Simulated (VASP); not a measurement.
Set up this calculation in VASP 6.6.1, as the native input.

| Quantity | Value |
| --- | --- |
| Task | relaxation of cell and atoms |
| Functional | PBE |
| Potentials or basis | VASP PAW PBE potentials, release 64 (Li_sv) |
| Cutoff | 600 eV |
| k mesh | 26 × 26 × 26 |
| Occupations | gaussian, width 0.1 eV |
| Spin | no spin polarisation |
| Dipole correction | no |
| Further INCAR settings | ALGO = Fast; EDIFF = 1e-07; IBRION = 2; EDIFFG = -0.01; NSW = 100; ISIF = 3 |

The structure of Li lies in POSCAR:

```
Li
1.0
   -1.5060267824      1.5060267824      2.1792916413
    1.5060267824     -1.5060267824      2.1792916413
    1.5060267824      1.5060267824     -2.1792916413
Li
1
Direct
    0.5000000000      0.5000000000      0.0000000000
```

One way to write it, as run:

INCAR

```
  PREC = Accurate
  ENCUT = 600
  EDIFF = 1E-7
  ISMEAR = 0
  SIGMA = 0.1
  LREAL = False
  LASPH = True
  NELM = 80
  ALGO = Fast
  ISIF = 3
  LWAVE = False
  LCHARG = False
  GGA = PE
  IBRION = 2
  NSW = 100
  EDIFFG = -0.01
```

KPOINTS

```
Automatic mesh
0
Gamma
  26 26 26
```

Potentials or basis: VASP PAW PBE potentials, release 64 (Li_sv).

The run is started by

```sh
$ cat potpaw_PBE.64/Li_sv/POTCAR > POTCAR
$ mpirun -np 1 vasp_std > vasp.out
```

It gave:

The relaxed volume is 20.07 Å³/atom, the relaxed cell is a = 3.061 Å, b = 3.061 Å, c = 3.061 Å, α = 120.71°, β = 120.71°, γ = 88.77° and the space group after relaxing (to 0.1 Å) is Fm-3m (No. 225). The energy gained by relaxing is 0.2 meV/atom. The ionic steps are 3 and the pressure after relaxing is 0.0 GPa. The band gap on the k mesh is zero (an odd number of electrons rules out a gap without spin polarisation).

Caveat: the cutoff is under 1.25 times the usual one of these potentials, so pressure, stress and relaxed cells hold a basis-set (Pulay) error.

Wall time 2.1 min on 1 thread of Intel(R) Xeon(R) 6975P-C (Granite Rapids) (shared host), peak memory 0.27 GiB.
